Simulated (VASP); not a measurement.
# BN (P2_1/c) in VASP: further runs

The runs below take BN through single point, with PBE.

Program: VASP 6.6.1. These are calculated values, not measurements. Logs are shortened: lines on timing, memory, paths and dates and some standing lists are left out, and cuts for length are marked.

**1. The cell of the first run**

It takes space group P2_1/c (No. 14, monoclinic). Conventional cell: a = 2.625 Å, b = 4.423 Å, c = 4.832 Å, α = 90.00°, β = 114.66°, γ = 90.00°. Within 2.0 Å of B (site symmetry 1) lie 4 N at 1.50 to 1.64 Å. Within 2.0 Å of N (site symmetry 1) lie 4 B at 1.50 to 1.64 Å.

**2. Single point, PBE (engineering shear strain xz -0.1400, normal strain along z +0.0275)**

Contents of INCAR:

```
SYSTEM = BN
ALGO     = Normal         ! electronic algorithm
EDIFF    = 1E-6           ! SCF threshold, eV
ENCUT    = 600            ! plane-wave cutoff, eV
GGA      = PE             ! functional
GGA_COMPAT= .FALSE.      
ISIF     = 2              ! what is computed and relaxed
ISMEAR   = 0              ! smearing method
LASPH    = .TRUE.         ! aspherical terms in the spheres
LCHARG   = .FALSE.        ! write CHGCAR
LREAL    = .FALSE.        ! projectors in reciprocal space
LWAVE    = .FALSE.        ! write WAVECAR
NBANDS   = 26             ! bands
NELM     = 120            ! most SCF steps
PREC     = Accurate       ! precision mode
SIGMA    = 0.05           ! smearing width, eV
```

Contents of KPOINTS:

```
k-points
0
G
  6 6 10
  0 0 0
```

Contents of POSCAR:

```
BN
1.0
    4.4226829661      0.0000000000     -0.3095878076
    0.0000000000      4.4226829661      0.0000000000
   -0.1784435456      0.0000000000      2.6192963307
B N
4 4
Direct
    0.1742811368      0.8257188632      0.5000000000
    0.3257188632      0.3257188632      0.0000000000
    0.6742811368      0.6742811368      0.0000000000
    0.8257188632      0.1742811368      0.5000000000
    0.8126115048      0.8126115048      0.5000000000
    0.3126115048      0.6873884952      0.0000000000
    0.6873884952      0.3126115048      0.0000000000
    0.1873884952      0.1873884952      0.5000000000
```

Potentials or basis: VASP PAW PBE potentials, release 64 (B, N).

Started as:

```sh
> cat potpaw_PBE.64/B/POTCAR potpaw_PBE.64/N/POTCAR > POTCAR
> mpirun -np 1 vasp_std > vasp.out
```

OUTCAR:

```text
SYSTEM = BN
   EDIFF = 1E-6
   ENCUT = 600
   GGA = PE
   ISIF = 2
   ISMEAR = 0
   LASPH = .TRUE.
   LREAL = .FALSE.
   NELM = 120
   PREC = Accurate

 ion  position               nearest neighbor table
   1  0.174  0.826  0.500-   6 1.50   8 1.60   5 1.60   6 1.64
   2  0.326  0.326  0.000-   8 1.50   6 1.60   7 1.60   8 1.64
   3  0.674  0.674  0.000-   5 1.50   7 1.60   6 1.60   5 1.64
   4  0.826  0.174  0.500-   7 1.50   5 1.60   8 1.60   7 1.64
   5  0.813  0.813  0.500-   3 1.50   4 1.60   1 1.60   3 1.64
   6  0.313  0.687  0.000-   1 1.50   2 1.60   3 1.60   1 1.64
   7  0.687  0.313  0.000-   4 1.50   3 1.60   2 1.60   4 1.64
   8  0.187  0.187  0.500-   2 1.50   1 1.60   4 1.60   2 1.64

  LATTYP: Found a simple monoclinic cell.
 ALAT       =     2.6253676632
 B/A-ratio  =     1.6845956580
 C/A-ratio  =     1.6887178738
 COS(beta)  =    -0.1374707025

  Lattice vectors:

 A1 = (  -0.1784435456,   0.0000000000,   2.6192963307)
 A2 = (   0.0000000000,  -4.4226829661,   0.0000000000)
 A3 = (   4.4226829661,   0.0000000000,  -0.3095878076)

Analysis of symmetry for initial positions (statically):
=====================================================================
 Subroutine PRICEL returns:
 Original cell was already a primitive cell.

 Routine SETGRP: Setting up the symmetry group for a
 simple monoclinic supercell.

 Subroutine GETGRP returns: Found  4 space group operations
 (whereof  2 operations were pure point group operations)
 out of a pool of  4 trial point group operations.

The static configuration has the point symmetry S_2 .
 The point group associated with its full space group is C_2h.

Analysis of symmetry for dynamics (positions and initial velocities):
=====================================================================
 Subroutine PRICEL returns:
 Original cell was already a primitive cell.

 Routine SETGRP: Setting up the symmetry group for a
 simple monoclinic supercell.

 Subroutine GETGRP returns: Found  4 space group operations
 (whereof  2 operations were pure point group operations)
 out of a pool of  4 trial point group operations.

The dynamic configuration has the point symmetry S_2 .
 The point group associated with its full space group is C_2h.

 Subroutine INISYM returns: Found  4 space group operations
 (whereof  2 operations are pure point group operations),
[... 104 lines left out ...]
   LSORBIT =      F    spin-orbit coupling
   LASPH  =      T    aspherical Exc in radial PAW
   ENCUT  =  600.0 eV  44.10 Ry    6.64 a.u.   8.85  8.83  5.24*2*pi/ulx,y,z
   NELM   =    120;   NELMIN=  2; NELMDL= -5     # of ELM steps
   EDIFF  = 0.1E-05   stopping-criterion for ELM
   LREAL  =      F    real-space projection
[... 7 lines left out ...]
   TEBEG  =    0.0;   TEEND  =   0.0 temperature during run
   PSTRESS=    0.0 pullay stress
   NELECT =      32.0000    total number of electrons
   NUPDOWN=      -1.0000    fix difference up-down
   EMIN   =  10.00;   EMAX   =-10.00  energy-range for DOS
   EFERMI =   0.00;   METHOD = LEGACY
   ISMEAR =     0;   SIGMA  =   0.05  broadening in eV -4-tet -1-fermi 0-gaus
   EFERMI_NEDOS =   21; number of points for ismear=-14 and -15
   IALGO  =     38    algorithm
   IMIX   =      4    mixing-type and parameters
     AMIX     =   0.40;   BMIX     =  1.00
     AMIX_MAG =   1.60;   BMIX_MAG =  1.00
  volume/ion in A,a.u.               =       6.37        43.01
  Fermi-wavevector in a.u.,A,eV,Ry     =   1.401624  2.648685 26.729310  1.964549
  Thomas-Fermi vector in A             =   2.524466
   LORBIT       =      0    0 simple, 1 ext, 2 COOP (PROOUT), +10 PAW based schemes
   GGA     = PE    functional components
   LHFCALC =     F    Hartree Fock is set to
   AEXX    =    0.0000 exact exchange contribution
   IVDW    =     0    specifies the selected vdW correction
   LEPSILON=     F    determine dielectric tensor
   LRPA    =     F    only Hartree local field effects (RPA)
 non-spin polarized calculation
 Gauss-broadening in eV      SIGMA  =   0.05
  energy-cutoff  :      600.00
  volume of cell :       50.99
 maximum number of plane-waves:      1720
   NGX = 17   NGY = 17   NGZ = 11

 number of electron      32.0000005 magnetization

 Free energy of the ion-electron system (eV)
  ---------------------------------------------------
  ext. energy  EPLUGINS =         0.00000000
  ---------------------------------------------------
  free energy    TOTEN  =       -67.90692275 eV

  energy without entropy =      -67.90692275  energy(sigma->0) =      -67.90692275

 E-fermi :   7.2605     XC(G=0): -12.3539

 val. band max:        7.0211742736   @ k =   0.0000   0.0000   0.0000
 cond. band min:      11.4811061139   @ k =   0.0000   0.0000   0.3000
 fundamental gap:      4.4599318404
 Fermi energy:         7.2605129186

 k-point     1 :       0.0000    0.0000    0.0000
  band No.  band energies     occupation
      1     -13.2161      2.00000
      2      -9.2340      2.00000
      3      -9.1157      2.00000
      4      -8.9615      2.00000
      5      -2.8960      2.00000
      6      -2.3139      2.00000
[... 685 lines left out ...]
     25      17.9209      0.00000
     26      18.4105      0.00000

 [... further k-points ...]

------------------------ aborting loop because EDIFF is reached ----------------------------------------

  FORCE on cell =-STRESS in cart. coord.  units (eV):
  Direction    XX          YY          ZZ          XY          YZ          ZX
  --------------------------------------------------------------------------------------
  -------------------------------------------------------------------------------------
  Total        1.4527178     -0.1345433     -6.3821069      0.0000000      0.0000000     14.4991876
  in kB       45.6469374     -4.2275856   -200.5369705      0.0000000      0.0000000    455.5898528
  external PRESSURE =     -53.0392062 kB  Pullay stress =       0.0000000 kB

 VOLUME and BASIS-vectors are now :
 -----------------------------------------------------------------------------
  energy-cutoff  :      600.00
  volume of cell :       50.99
      direct lattice vectors                 reciprocal lattice vectors
     4.422682966  0.000000000 -0.309587808     0.227190535  0.000000000  0.015477701
     0.000000000  4.422682966  0.000000000     0.000000000  0.226107096  0.000000000
    -0.178443546  0.000000000  2.619296331     0.026852792  0.000000000  0.383611314

 POSITION                                       TOTAL-FORCE (eV/Angst)
 -----------------------------------------------------------------------------------
      0.68157      3.65189      1.25569        -0.145391      0.213704     -0.175779
      1.44055      1.44055     -0.10084         0.145391      0.213704      0.175779
      2.98213      2.98213     -0.20875        -0.145391     -0.213704     -0.175779
      3.56267      0.77079      1.05402         0.145391     -0.213704      0.175779
      3.50470      3.59392      1.05807         0.062365      0.273812      0.574115
      1.38258      3.04010     -0.09678         0.062365     -0.273812      0.574115
      3.04010      1.38258     -0.21281        -0.062365      0.273812     -0.574115
      0.73954      0.82876      1.25163        -0.062365     -0.273812     -0.574115
 -----------------------------------------------------------------------------------
    total drift:                                0.000000      0.000000      0.000000

  FREE ENERGIE OF THE ION-ELECTRON SYSTEM (eV)
  ---------------------------------------------------
  free  energy   TOTEN  =       -67.9069227455 eV

  energy  without entropy=      -67.9069227455  energy(sigma->0) =      -67.90692275
```

OSZICAR:

```text
N       E                     dE             d eps       ncg     rms          rms(c)
DAV:   1     0.130652314591E+03    0.13065E+03   -0.18183E+04  6656   0.134E+03
DAV:   2    -0.640934532302E+02   -0.19475E+03   -0.18223E+03  8872   0.312E+02
DAV:   3    -0.720315713113E+02   -0.79381E+01   -0.78832E+01  9128   0.588E+01
DAV:   4    -0.720925318879E+02   -0.60961E-01   -0.60872E-01  8432   0.542E+00
DAV:   5    -0.720932690082E+02   -0.73712E-03   -0.73668E-03  9096   0.570E-01    0.134E+01
DAV:   6    -0.682162341382E+02    0.38770E+01   -0.93206E+00  8452   0.187E+01    0.610E+00
DAV:   7    -0.679661771488E+02    0.25006E+00   -0.61863E-01  8492   0.520E+00    0.383E+00
DAV:   8    -0.679096750591E+02    0.56502E-01   -0.16400E-01  7842   0.257E+00    0.402E-01
DAV:   9    -0.679062013920E+02    0.34737E-02   -0.13293E-02  8402   0.889E-01    0.203E-01
DAV:  10    -0.679068631362E+02   -0.66174E-03   -0.14028E-03  8340   0.245E-01    0.558E-02
DAV:  11    -0.679069104082E+02   -0.47272E-04   -0.21817E-04  8488   0.967E-02    0.246E-02
DAV:  12    -0.679069222217E+02   -0.11814E-04   -0.25838E-05  8424   0.362E-02    0.613E-03
DAV:  13    -0.679069227455E+02   -0.52379E-06   -0.18368E-06  6208   0.105E-02
   1 F= -.67906923E+02 E0= -.67906923E+02  d E =-.877038E-14
```

stdout:

```text
POSCAR found type information on POSCAR B N
 POSCAR found :  2 types and       8 ions
 scaLAPACK will be used
 LDA part: xc-table for (Slater+PW92), standard interpolation
 POSCAR, INCAR and KPOINTS ok, starting setup
 FFT: planning ... GRIDC
 FFT: planning ... GRID_SOFT
 FFT: planning ... GRID
 WAVECAR not read
 entering main loop
```

Run time: 3.9 min. Hardware: 1 thread of Intel Xeon 8259CL, shared host; peak memory 0.28 GiB.

What came out:

- Free energy: -67.9069 eV
- Pressure: -5.3 GPa
- Largest force: 0.639 eV/Å
- Band gap on the k mesh: 4.46 eV (least direct gap 5.39 eV)

Forces on the atoms (eV/Å):
```
B   -0.145  0.214 -0.176
B    0.145  0.214  0.176
B   -0.145 -0.214 -0.176
B    0.145 -0.214  0.176
N    0.062  0.274  0.574
N    0.062 -0.274  0.574
N   -0.062  0.274 -0.574
N   -0.062 -0.274 -0.574
```

Caveat: the cell differs from its parent crystal (engineering shear strain xz -0.1400, normal strain along z +0.0275); the stress differs along the axes, from -20 to 5 GPa.

**3. Single point, PBE (engineering shear strain xz -0.1050, normal strain along z +0.0275)**

Contents of INCAR:

```
PREC = Accurate
ENCUT = 600
EDIFF = 1E-6
ISMEAR = 0
SIGMA = 0.05
LREAL = F
LASPH = T
NELM = 120
ALGO = Normal
ISIF = 2
LWAVE = F
LCHARG = T
GGA = PE
LELF = T
LVHAR = T
NBANDS = 26
GGA_COMPAT = F
```

Contents of KPOINTS:

```
Automatic mesh
0
Gamma
  6 6 10
```

Changes to POSCAR since step 2:

```diff
@@ -2,5 +2,5 @@
 1.0
-    4.4226829661      0.0000000000     -0.3095878076
+    4.4226829661      0.0000000000     -0.2321908557
     0.0000000000      4.4226829661      0.0000000000
-   -0.1784435456      0.0000000000      2.6192963307
+   -0.1338326592      0.0000000000      2.6192963307
 B N
```

Potentials or basis: VASP PAW PBE potentials, release 64 (B, N).

Started as:

```sh
> cat potpaw_PBE.64/B/POTCAR potpaw_PBE.64/N/POTCAR > POTCAR
> mpirun -np 1 vasp_std > vasp.out
```

Run time: 4 min. Hardware: 1 thread of Intel Xeon 8259CL, shared host; peak memory 0.28 GiB.

The run converged. Its results:

```yaml
Free_energy: -68.3421 eV
Pressure: -7.2 GPa
Largest_force: 0.433 eV/Å
Band_gap_on_the_k_mesh: 4.58 eV (least direct gap 5.56 eV)
```

Forces on the atoms (eV/Å):
```
B   -0.070  0.107 -0.122
B    0.070  0.107  0.122
B   -0.070 -0.107 -0.122
B    0.070 -0.107  0.122
N   -0.014  0.102  0.420
N   -0.014 -0.102  0.420
N    0.014  0.102 -0.420
N    0.014 -0.102 -0.420
```

Stress tensor (GPa, compression positive):
```
  1.57   0.00  34.23
  0.00  -1.21   0.00
 34.23   0.00 -21.88
```

Levels at points of the mesh, in eV from the valence-band top:
```tsv
k point	band 13	band 14	band 15	band 16	band 17	band 18	band 19	band 20
(0.00, 0.00, 0.00)	-0.99	-0.42	-0.23	0.00	5.99	6.09	7.87	8.32
(0.50, 0.00, 0.00)	-1.85	-1.85	-1.46	-1.46	7.02	7.02	7.61	7.61
(0.00, 0.50, 0.00)	-2.13	-2.13	-1.20	-1.20	7.09	7.09	7.39	7.39
(0.50, 0.50, 0.00)	-2.90	-2.90	-2.58	-2.58	7.04	7.04	7.31	7.31
(0.00, 0.00, 0.50)	-4.27	-4.27	-3.50	-3.50	6.23	6.23	9.57	9.57
(0.50, 0.00, 0.50)	-4.68	-3.02	-2.89	-1.47	5.06	7.80	7.93	8.61
(0.00, 0.50, 0.50)	-3.78	-3.78	-2.32	-2.32	6.52	6.52	8.36	8.36
(0.50, 0.50, 0.50)	-3.29	-3.29	-2.24	-2.24	5.37	5.37	6.88	6.88
```

Caveat: the cell differs from its parent crystal (engineering shear strain xz -0.1050, normal strain along z +0.0275); the stress differs along the axes, from -22 to 2 GPa. A k mesh can miss the band edges.
